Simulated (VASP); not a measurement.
A run of VASP 6.6.1 is set up as follows.

The input INCAR:

```
SYSTEM = GaP
  PREC = Accurate
  ENCUT = 500
  EDIFF = 1E-8
  ISMEAR = 0
  SIGMA = 0.01
  LREAL = .False.
  LASPH = .True.
  NELM = 120
  ALGO = Normal
  ISIF = 2
  LWAVE = .False.
  LCHARG = .False.
  GGA = PE
  NBANDS = 16
  IBRION = 8
  NSW = 1
  LEPSILON = .True.
  GGA_COMPAT = .False.
```

File KPOINTS:

```
Automatic mesh
0
Gamma
  8 8 8
  0 0 0
```

Contents of POSCAR:

```
GaP
1.0
    0.0000000000      2.7529801883      2.7529801883
    2.7529801883      0.0000000000      2.7529801883
    2.7529801883      2.7529801883      0.0000000000
Ga P
1 1
Direct
    0.0000000000      0.0000000000      0.0000000000
    0.2500000000      0.2500000000      0.2500000000
```

Potentials or basis: VASP PAW PBE potentials, release 64 (Ga_d, P).

Run with:

```bash
$ cat potpaw_PBE.64/Ga_d/POTCAR potpaw_PBE.64/P/POTCAR > POTCAR
$ mpirun -np 1 vasp_std > vasp.out
```

Task: What does it give for the electronic dielectric tensor (diagonal)?

Result: 11.61.

Task: Estimate the Born charges (mean of the diagonal).

Result: Ga +2.27; P -2.27 e.

Task: Estimate the highest phonon frequency at Γ, LO-TO splitting left out.

Result: 344 cm⁻¹.

Electronic dielectric tensor:
```
11.61  0.00  0.00
 0.00 11.61  0.00
 0.00  0.00 11.61
```

Time and hardware: the PBE phonon run behind this took 9.7 min (wall time) on one MPI rank of Intel Xeon 8481C. The host was shared with other jobs.
